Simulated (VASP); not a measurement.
A run of VASP 6.6.1 is set up as follows.

Contents of INCAR:

```
SYSTEM = Cd4SeS3
PREC = Accurate
ENCUT = 500
EDIFF = 1E-6
ISMEAR = 0
SIGMA = 0.15
LREAL = .FALSE.
LASPH = .TRUE.
NELM = 120
ALGO = Normal
ISIF = 2
LWAVE = .FALSE.
LCHARG = .FALSE.
GGA = PE
NBANDS = 46
GGA_COMPAT = .FALSE.
```

KPOINTS

```
regular mesh
0
G
  3 3 3
  0 0 0
```

The input POSCAR:

```
Cd4SeS3
1.0
   -2.9904196104      2.9904196104      6.0509429456
    2.9904196104     -2.9904196104      6.0509429456
    2.9904196104      2.9904196104     -6.0509429456
Cd Se S
4 1 3
Direct
    0.3856033509      0.8709103478      0.0000000000
    0.8709103478      0.3856033509      0.0000000000
    0.6143966491      0.6143966491      0.4853069968
    0.1290896522      0.1290896522      0.5146930032
    0.0000000000      0.0000000000      0.0000000000
    0.5000000000      0.5000000000      0.0000000000
    0.7500000000      0.2500000000      0.5000000000
    0.2500000000      0.7500000000      0.5000000000
```

Potentials or basis: VASP PAW PBE potentials, release 64 (Cd, Se, S).

The run is started by

```sh
$ cat potpaw_PBE.64/Cd/POTCAR potpaw_PBE.64/Se/POTCAR potpaw_PBE.64/S/POTCAR > POTCAR
$ mpirun -np 1 vasp_std > vasp.out
```

Task: Estimate the largest force.

Result: 0.030 eV/Å.

Task: Estimate the band gap on the k mesh.

Result: 0.86 eV.

Task: Estimate the pressure.

Result: 0.0 GPa.

Stress tensor (GPa, compression positive):
```
 0.06  0.00  0.00
 0.00  0.06  0.00
 0.00  0.00 -0.20
```

Timing: the PBE single point behind this (8 atoms in its input) took 2.2 min (wall time) on one MPI rank of Intel Xeon (Emerald Rapids). The host was shared with other jobs.
